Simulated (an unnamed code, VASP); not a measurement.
Two plane-wave programs on Ru

Contents of INCAR:

```
SYSTEM = Ru
PREC     = Accurate       ! precision mode
ENCUT    = 520            ! plane-wave cutoff, eV
EDIFF    = 1E-6           ! SCF threshold, eV
ISMEAR   = -1             ! smearing method
SIGMA    = 0.05           ! smearing width, eV
LREAL    = .False.        ! projectors in reciprocal space
LASPH    = .True.         ! aspherical terms in the spheres
NELM     = 150            ! most SCF steps
ALGO     = Normal         ! electronic algorithm
ISIF     = 2              ! what is computed and relaxed
LWAVE    = .False.        ! write WAVECAR
LCHARG   = .False.        ! write CHGCAR
ISPIN    = 2              ! spin polarisation
MAGMOM   = 1 1            ! initial moments
LORBIT   = 11             ! projections on sites
LMAXMIX  = 4              ! l up to which the mixer works
GGA      = B5             ! functional
ALDAX    = 1.0          
AGGAX    = 1.0          
AGGAC    = 1.0          
ALDAC    = 0.0          
NBANDS   = 25             ! bands
```

File KPOINTS:

```
regular mesh
0
Gamma
  21 21 12
  0 0 0
```

Contents of POSCAR:

```
Ru
1.0
    2.7311461180      0.0000000000      0.0000000000
   -1.3655730590      2.3652419197      0.0000000000
    0.0000000000      0.0000000000      4.2856131117
Ru
2
Direct
    0.3333333333      0.6666666667      0.2500000000
    0.6666666667      0.3333333333      0.7500000000
```

Input for the unnamed code:

```yaml
crystal:
  lattice:
    - [2.731146118, 0.0, 0.0]
    - [-1.365573059, 2.3652419197, 0.0]
    - [0.0, 0.0, 4.2856131117]
  atoms:
    - { symbol: Ru, position: [0.3333333333, 0.6666666667, 0.25], spin: 1.0 }
    - { symbol: Ru, position: [0.6666666667, 0.3333333333, 0.75], spin: 1.0 }
hamiltonian:
  xc: blyp
  pseudopotentials:
    kind: paw
    paw:
      Ru: "pseudopotentials/Ru.paw"
basis:
  ecutwfc: 420
  fft_grid_basis: typed
kpoints:
  mp_grid: { grid: [21, 21, 12], shift: [0, 0, 0] }
magnetization:
  spin_polarized: true
scf:
  occupations: { method: fermi_dirac, width: 0.05 }
output:
  stress: true
```

Alike in both runs: task single point; functional BLYP; k mesh 21 × 21 × 12; occupations fermi-dirac, width 0.05 eV; collinear spin.

|  | VASP | unnamed code |
| --- | --- | --- |
| version | VASP 6.6.1 | unnamed code |
| potentials or method | VASP PAW PBE potentials, release 64 (Ru_pv) | plane waves (420 eV) with PAW, scalar-relativistic |
| plane-wave cutoff (eV) | 520 | 420 |
| valence electrons in the cell | 28 | 32 |

```tsv
	VASP	unnamed code	unnamed code less VASP
pressure (GPa)	13.0	12.2	-0.75
traceless stress, the component that is largest in VASP (GPa)	1.33	1.27	-0.054
net moment per atom (μB)	0.00	0.00	0.000
```

VASP's potentials were made for PBE, not for BLYP. VASP's potentials hold 28 valence electrons a cell and the unnamed code's 32, so a difference there can come from the potentials and not from the codes. The unnamed code's warnings: seeded moment not kept.
